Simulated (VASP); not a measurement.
# Hf7SiO15 (a cell with a defect) in VASP: a series of runs, part 2 of 2

VASP 6.6.1. Earlier steps stand in the parts before.

## Step 5: Single point, PBE

INCAR reads:

```
PREC = Accurate ; ENCUT = 520
EDIFF = 1E-6 ; ISMEAR = -1
SIGMA = 0.01 ; LREAL = F
LASPH = T ; NELM = 120
ALGO = Normal ; ISIF = 2
LWAVE = F ; LCHARG = F
GGA = PE ; NBANDS = 99
GGA_COMPAT = F
```

KPOINTS reads:

```
Automatic mesh
0
Gamma
  1 1 1
  0.25 0.25 0.25
```

POSCAR reads:

```
Hf7SiO15
1.0
   -0.8929106200      5.2124939800      5.2775973300
    4.2687115500      0.0000000000      5.2725637200
    5.1616221700      5.2124939800     -0.0050336100
Hf Si O
7 1 15
Direct
    0.4328438703      0.2767144301      0.0222741613
    0.9449055174      0.7643250132      0.5129858545
    0.0086350205      0.7850529467      0.9442220992
    0.5084882055      0.2932653506      0.4359184488
    0.0659540764      0.2137276293      0.4914171188
    0.5405570405      0.7434884328      1.0003815258
    0.9775564883      0.2299669625      0.0522440295
    0.5597371493      0.6469466063      0.5390742876
    0.1118984807      0.8537078154      0.6162531516
    0.6380417155      0.3502904713      0.1144475949
    0.0839194889      0.4231773704      0.1297122207
    0.8160133301      0.5249573118      0.5269873576
    0.3397180546      0.6545254368      0.9490544650
    0.8489354006      0.1553699722      0.4063251379
    0.3824815439      0.1340659303      0.3488023702
    0.8665040283      0.6022440622      0.8551593510
    0.2982947934      0.0490596436      0.0355415634
    0.0442241864      0.1328110948      0.8001033116
    0.5441438154      0.6350387912      0.3133812037
    0.1973216275      0.4848259988      0.4728349258
    0.6894789638      0.9817612837      0.9558278764
    0.4799998492      0.4086395375      0.6865693638
    0.9472612647      0.8904021000      0.1981342068
```

Potentials or basis: VASP PAW PBE potentials, release 64 (Hf_pv, Si, O).

The run is started by

```
cat potpaw_PBE.64/Hf_pv/POTCAR potpaw_PBE.64/Si/POTCAR potpaw_PBE.64/O/POTCAR > POTCAR
mpirun -np 1 vasp_std > vasp.out
```

OUTCAR:

```text
PREC = Accurate
   ENCUT = 520
   EDIFF = 1E-6
   ISMEAR = -1
   LREAL = F
   LASPH = T
   NELM = 120
   ISIF = 2
   GGA = PE

 ion  position               nearest neighbor table
   1  0.433  0.277  0.022-  15 2.09  21 2.09  22 2.15  17 2.16  13 2.18  10 2.22  11 2.23   4 3.36
                             8 3.37   6 3.38   5 3.40   3 3.41   7 3.47   6 3.54
   2  0.945  0.764  0.513-  20 1.97  23 2.07   9 2.10  16 2.19  12 2.20  14 2.23   8 3.25   3 3.46
                             5 3.46   7 3.47   5 3.49   4 3.53   6 3.61
[... 440 lines left out ...]
  Total       -2.5399988     -2.2922310     -8.2141636     -4.6617852     -3.8628744     -4.3223573
  in kB      -14.3323607    -12.9342901    -46.3497685    -26.3048891    -21.7969035    -24.3896116
  external PRESSURE =     -24.5388064 kB  Pullay stress =       0.0000000 kB

 VOLUME and BASIS-vectors are now :
 -----------------------------------------------------------------------------
  energy-cutoff  :      520.00
  volume of cell :      283.94
      direct lattice vectors                 reciprocal lattice vectors
    -0.892910620  5.212493980  5.277597330    -0.096792351  0.095923372  0.078363895
     4.268711550  0.000000000  5.272563720     0.096977163 -0.095923372  0.111147536
     5.161622170  5.212493980 -0.005033610     0.096792351  0.095923372 -0.078363895

 POSITION                                       TOTAL-FORCE (eV/Angst)
 -----------------------------------------------------------------------------------
      0.90969      2.37230      3.74326        -0.012035      0.023575      0.097518
      5.06681      7.59925      9.01420        -0.177894      0.081268      0.113109
      8.21717      4.96676      4.18006         0.064201      0.029930      0.131619
      3.04788      4.92271      4.22766        -0.017767     -0.247750      0.127108
      3.38996      2.90529      1.47250         0.018814      0.080764      0.053459
      2.69304      2.81964      6.77293        -0.004365      0.215512     -0.086062
[... 15 lines left out ...]
      4.85958      6.08074      4.68437        -0.062077      0.013704     -0.222714
      3.97774      5.97037      9.69297        -0.061085      0.083692     -0.028399
 -----------------------------------------------------------------------------------
    total drift:                               -0.000332      0.000331      0.000713

  FREE ENERGIE OF THE ION-ELECTRON SYSTEM (eV)
  ---------------------------------------------------
  free  energy   TOTEN  =      -223.5637284356 eV

  energy  without entropy=     -223.5637284356  energy(sigma->0) =     -223.56372844
```

It took 1.9 min on 1 thread of Intel Xeon 8481C, shared host; peak memory 0.42 GiB.

Results:

- Free energy: -223.5637 eV
- Pressure: -2.5 GPa
- Largest force: 0.279 eV/Å
- Band gap on the k mesh: 1.51 eV

Forces on the atoms (eV/Å):
```
Hf  -0.012  0.024  0.098
Hf  -0.178  0.081  0.113
Hf   0.064  0.030  0.132
Hf  -0.018 -0.248  0.127
Hf   0.019  0.081  0.053
Hf  -0.004  0.216 -0.086
Hf   0.012 -0.022 -0.144
Si   0.056  0.119  0.029
O    0.132 -0.042 -0.072
O    0.028 -0.040  0.017
O   -0.069  0.015  0.048
O   -0.098  0.165  0.060
O    0.027  0.040 -0.093
O   -0.036  0.008  0.009
O    0.153 -0.111 -0.061
O    0.022 -0.029  0.037
O    0.027  0.026  0.090
O    0.017 -0.084 -0.059
O   -0.067 -0.254  0.029
O    0.000 -0.001 -0.012
O    0.049 -0.072 -0.064
O   -0.062  0.014 -0.223
O   -0.061  0.084 -0.028
```

Caveat: the k points lie up to 0.55 Å⁻¹ apart; spin-orbit coupling is left out, which moves the levels of the heavy elements.

## Step 6: Single point, PBE

INCAR reads:

```
SYSTEM = Hf7SiO15
PREC     = Accurate       ! precision mode
ENCUT    = 520            ! plane-wave cutoff, eV
EDIFF    = 1E-6           ! SCF threshold, eV
ISMEAR   = -1             ! smearing method
SIGMA    = 0.01           ! smearing width, eV
LREAL    = .FALSE.        ! projectors in reciprocal space
LASPH    = .TRUE.         ! aspherical terms in the spheres
NELM     = 120            ! most SCF steps
ALGO     = Normal         ! electronic algorithm
ISIF     = 2              ! what is computed and relaxed
LWAVE    = .FALSE.        ! write WAVECAR
LCHARG   = .FALSE.        ! write CHGCAR
GGA      = PE             ! functional
NELECT   = 162.0        
NBANDS   = 99             ! bands
GGA_COMPAT= .FALSE.
```

KPOINTS is that of step 5.

POSCAR reads:

```
Hf7SiO15
1.0
   -0.8929106200      5.2124939800      5.2775973300
    4.2687115500      0.0000000000      5.2725637200
    5.1616221700      5.2124939800     -0.0050336100
Hf Si O
7 1 15
Direct
    0.4529659630      0.2825205786     -0.0087989272
    0.9558229419      0.7509765831      0.5053020069
    0.0144827033      0.7803399854      0.9460749528
    0.5099011151      0.3008233223      0.4449886208
    0.0815071978      0.1972461244      0.4948593192
    0.5494457790      0.7391875080      1.0123576554
    0.9919826258      0.2219456666      0.0531481735
    0.4622171154      0.7163299280      0.5717574121
    0.1587643222      0.8240509138      0.6049564639
    0.6131962473      0.3572487888      0.1251349651
    0.1217462406      0.4070540665      0.1436618357
    0.7158114289      0.6642093758      0.5607790143
    0.3707842644      0.6903753075      0.8617758162
    0.8575777435      0.1456349602      0.4113582064
    0.4076925233      0.0338291427      0.4540047788
    0.8817872771      0.5946172228      0.8783707269
    0.3109789860      0.0636015944     -0.0017233771
   -0.0007710775      0.1502870455      0.8025227949
    0.5105042147      0.6521580295      0.3253026019
    0.1925208281      0.4532075491      0.4682701509
    0.6925212639      0.9719398372      0.9619531648
    0.4806425371      0.4111577903      0.6807080607
    0.9855125295      0.8754913123      0.1883389940
```

Potentials or basis: VASP PAW PBE potentials, release 64 (Hf_pv, Si, O).

The run is started by

```
cat potpaw_PBE.64/Hf_pv/POTCAR potpaw_PBE.64/Si/POTCAR potpaw_PBE.64/O/POTCAR > POTCAR
mpirun -np 1 vasp_std > vasp.out
```

OUTCAR:

```text
SYSTEM = Hf7SiO15
   PREC = Accurate
   ENCUT = 520
   EDIFF = 1E-6
   ISMEAR = -1
   LREAL = .FALSE.
   LASPH = .TRUE.
   NELM = 120
   ISIF = 2
   GGA = PE
   NELECT = 162.0

 ion  position               nearest neighbor table
   1  0.453  0.283  0.991-  22 2.00  21 2.05  10 2.15  11 2.16  17 2.17  13 2.34   8 3.18   6 3.35
                             3 3.42   7 3.48   6 3.57   4 3.59   5 3.59   4 3.80
   2  0.956  0.751  0.505-  12 1.98  20 2.00  23 2.05   9 2.24  14 2.26  16 2.38   5 3.44   7 3.46
                             5 3.53   3 3.54   4 3.63   6 3.71   4 3.79   3 3.87
   3  0.014  0.780  0.946-  23 2.05  21 2.10  18 2.22   9 2.22  11 2.22  16 2.23  13 2.30   5 3.30
                             8 3.32   7 3.33   1 3.42   6 3.43   2 3.54   7 3.59   2 3.87
   4  0.510  0.301  0.445-  20 2.05  10 2.06  22 2.07  19 2.15  14 2.24  15 2.24   8 3.17   6 3.27
[... 439 lines left out ...]

 VOLUME and BASIS-vectors are now :
 -----------------------------------------------------------------------------
  energy-cutoff  :      520.00
  volume of cell :      283.94
      direct lattice vectors                 reciprocal lattice vectors
    -0.892910620  5.212493980  5.277597330    -0.096792351  0.095923372  0.078363895
     4.268711550  0.000000000  5.272563720     0.096977163 -0.095923372  0.111147536
     5.161622170  5.212493980 -0.005033610     0.096792351  0.095923372 -0.078363895

 POSITION                                       TOTAL-FORCE (eV/Angst)
 -----------------------------------------------------------------------------------
      5.91775      7.52771      3.87519        -0.095800     -0.110544      0.135941
      4.96042      7.61610      9.00148        -0.207543      0.039899      0.051093
      8.20140      5.00690      4.18606         0.103719      0.020131      0.118433
      3.12570      4.97736      4.27492         0.054710     -0.082097      0.239194
      3.32348      3.00431      1.46766         0.137654      0.202818      0.115153
      2.72856      2.92840      6.79710         0.151899      0.137129      0.076068
[... 15 lines left out ...]
      4.83950      6.05353      4.70107        -0.121116     -0.002942     -0.188655
      3.82938      6.11869      9.81627         0.027206      0.033520      0.028438
 -----------------------------------------------------------------------------------
    total drift:                                0.000817     -0.001179     -0.000455

  FREE ENERGIE OF THE ION-ELECTRON SYSTEM (eV)
  ---------------------------------------------------
  free  energy   TOTEN  =      -235.1727784871 eV

  energy  without entropy=     -235.1727784871  energy(sigma->0) =     -235.17277849
```

OSZICAR:

```text
N       E                     dE             d eps       ncg     rms          rms(c)
DAV:   1     0.110005526694E+04    0.11001E+04   -0.90475E+04   396   0.161E+03
DAV:   2    -0.190405888553E+03   -0.12905E+04   -0.12541E+04   498   0.418E+02
DAV:   3    -0.272695906208E+03   -0.82290E+02   -0.81837E+02   440   0.969E+01
DAV:   4    -0.274294196894E+03   -0.15983E+01   -0.15918E+01   480   0.143E+01
DAV:   5    -0.274329152937E+03   -0.34956E-01   -0.34901E-01   472   0.196E+00    0.129E+02
DAV:   6    -0.235722514155E+03    0.38607E+02   -0.20480E+02   472   0.426E+01    0.107E+02
DAV:   7    -0.235258156917E+03    0.46436E+00   -0.12963E+01   472   0.129E+01    0.642E+01
DAV:   8    -0.235260257222E+03   -0.21003E-02   -0.14696E+00   496   0.481E+00    0.137E+01
DAV:   9    -0.235170761792E+03    0.89495E-01   -0.37975E-01   456   0.268E+00    0.495E+00
DAV:  10    -0.235173437704E+03   -0.26759E-02   -0.67793E-02   480   0.895E-01    0.735E-01
DAV:  11    -0.235171958773E+03    0.14789E-02   -0.15548E-02   472   0.578E-01    0.877E-01
DAV:  12    -0.235172740385E+03   -0.78161E-03   -0.51270E-03   440   0.257E-01    0.251E-01
DAV:  13    -0.235172719105E+03    0.21281E-04   -0.10283E-03   472   0.110E-01    0.142E-01
DAV:  14    -0.235172766462E+03   -0.47358E-04   -0.83758E-05   440   0.346E-02    0.513E-02
DAV:  15    -0.235172778061E+03   -0.11599E-04   -0.43536E-05   552   0.255E-02    0.309E-02
DAV:  16    -0.235172778487E+03   -0.42579E-06   -0.46985E-06   416   0.811E-03
   1 F= -.23517278E+03 E0= -.23517278E+03  d E =-.665466E-11
```

Wall time 1.7 min (1 thread of Intel Xeon 8481C, shared host); peak memory 0.41 GiB.

Results:

```yaml
Free_energy: -235.1728 eV
Largest_force: 0.271 eV/Å
```

Forces on the atoms (eV/Å):
```
Hf  -0.096 -0.111  0.136
Hf  -0.208  0.040  0.051
Hf   0.104  0.020  0.118
Hf   0.055 -0.082  0.239
Hf   0.138  0.203  0.115
Hf   0.152  0.137  0.076
Hf  -0.092 -0.081 -0.117
Si  -0.024 -0.083  0.015
O    0.169 -0.118 -0.041
O    0.136 -0.004 -0.133
O   -0.079  0.046 -0.013
O   -0.004  0.115  0.207
O    0.030  0.049 -0.037
O   -0.046 -0.048 -0.061
O    0.047 -0.052 -0.072
O   -0.019  0.010  0.011
O    0.023  0.047  0.014
O   -0.122  0.087 -0.006
O   -0.066 -0.075 -0.135
O    0.054 -0.099 -0.090
O   -0.059 -0.034 -0.118
O   -0.121 -0.003 -0.189
O    0.027  0.034  0.028
```

Caveat: the k points lie up to 0.55 Å⁻¹ apart; the cell carries a net charge on a neutralising background, which shifts energy and pressure; the cell is charged against a uniform background, so pressure and absolute levels hang on convention; spin-orbit coupling is left out, which moves the levels of the heavy elements.
